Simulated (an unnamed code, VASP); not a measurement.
One calculation of MgCdO, two programs

```
Mg Cd O
1.0
     3.16902    0.00000    0.00000
     0.00000    3.40777    0.00000
     0.00000    0.00000    4.84590
Mg Cd O
1 1 1
Direct
  0.00000 0.50000 0.40692
  0.50000 0.00000 0.95980
  0.50000 0.50000 0.63328
```

Change from the starting cell: the structure that the rattled cell fell into.

Alike in both runs: task single point; functional PBE; k mesh 6 × 6 × 4; occupations gaussian, width 0.1 eV; no spin polarisation.

|  | VASP | unnamed code |
| --- | --- | --- |
| version | VASP 6.6.1 | unnamed code |
| potentials or method | VASP PAW PBE potentials, release 64 (Mg_sv, Cd_sv_GW, O), cutoff 600 eV | scalar-relativistic, plane waves, PAW |
| valence electrons in the cell | 36 | 36 |

|  | VASP | unnamed code | unnamed code less VASP |
| --- | --- | --- | --- |
| gap on the k mesh at the Fermi level (eV) | none | none | - |
| rms of the force components (eV/Å) | 0.019 | 0.002 | -0.0167 |

Atom by atom the forces differ by 0.020 eV/Å (rms over components). A gap of «none» marks a metal or a gap that the smearing closes. With one functional, cell and mesh, what is left measures potentials, basis and numerics.

Noted on VASP's run: the cutoff is short for stress, so the pressure is rough.

Run times:

- unnamed code: 3.1 s of wall time on 1 thread of an Intel Xeon 6975P-C (Granite Rapids), started by `dft run input.yaml --threads 1 --pin off --max-ram 2560MiB --backend cpu --events-out ev --progress --plain --runs-dir out`.

Each run was timed once on a host shared with other jobs, which can slow it. A time includes anything else that the run computed. The unnamed code was a development build.
